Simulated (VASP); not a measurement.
## ScAl4As: relaxation of cell and atoms with PBE

ScAl4As:

```xyz
6
Lattice="4.1616 0.0000 0.0000 0.0000 4.1616 0.0000 0.0000 0.0000 6.0596" Properties=species:S:1:pos:R:3 pbc="T T T"
Sc    2.0808    2.0808    3.0298
Al    0.0000    0.0000    3.0298
Al    0.0000    0.0000    4.5770
Al    0.0000    0.0000    1.4826
Al    2.0808    2.0808    0.0000
As    0.0000    0.0000    0.0000
```

The cell was generated, and may not be a known phase.

```json
{"Program": "VASP 6.6.1", "Task": "relaxation of cell and atoms", "Functional": "PBE", "Potentials or basis": "VASP PAW PBE potentials, release 64 (Sc_sv, Al, As)", "Cutoff": "600 eV", "k mesh": "4 × 4 × 4", "Occupations": "gaussian, width 0.1 eV", "Spin": "no spin polarisation", "Dipole correction": "no", "Further INCAR settings": "ALGO = Normal; EDIFF = 1e-06; IBRION = 2; EDIFFG = -0.04; NSW = 90; ISIF = 3"}
```

```
Relaxed volume                        : 23.60 Å³/atom
Relaxed cell                          : a = 3.769 Å, b = 3.769 Å, c = 9.967 Å, α = 90.00°, β = 90.00°, γ = 90.00°
Space group after relaxing (to 0.1 Å) : P4/mmm (No. 123)
Pressure after relaxing               : 0.0 GPa
Band gap on the k mesh                : zero (bands 14 and 15 overlap by 2.60 eV)
```

Final structure:
```
CELL_PARAMETERS angstrom
3.76894 0.00000 0.00000
0.00000 3.76894 0.00000
0.00000 0.00000 9.96671
ATOMIC_POSITIONS crystal
Sc 0.50000 0.50000 0.50000
Al 0.00000 0.00000 0.50000
Al 0.00000 0.00000 0.74963
Al 0.00000 0.00000 0.25037
Al 0.50000 0.50000 0.00000
As 0.00000 0.00000 0.00000
```

Levels at points of the mesh, in eV from the Fermi level:
```tsv
k point	band 11	band 12	band 13	band 14	band 15	band 16	band 17	band 18
(0.00, 0.00, 0.00)	-1.99	-1.26	-0.26	1.52	1.52	1.61	2.26	2.26
(0.50, 0.00, 0.00)	-2.24	-1.15	-0.90	-0.20	-0.04	1.50	2.14	2.41
(0.50, 0.50, 0.00)	-1.79	-1.57	-1.57	-1.08	-1.08	-0.32	1.07	1.33
(0.00, 0.00, 0.50)	-1.34	-1.02	-0.26	0.09	1.59	1.59	1.64	2.09
(0.50, 0.00, 0.50)	-1.41	-1.04	-0.89	-0.22	0.58	1.16	1.49	2.13
(0.50, 0.50, 0.50)	-2.93	-1.76	-1.76	-0.67	-0.67	0.58	0.94	0.94
```

Wall time 17 min on 1 thread of Intel(R) Xeon(R) 6975P-C (Granite Rapids), on a shared host, peak memory 0.29 GiB.

Caveat: the k points lie up to 0.42 Å⁻¹ apart in the final cell, too coarse for converged energies and pressures of a metal; the volume moved by over 15 % at a fixed basis, so the end points are rough.
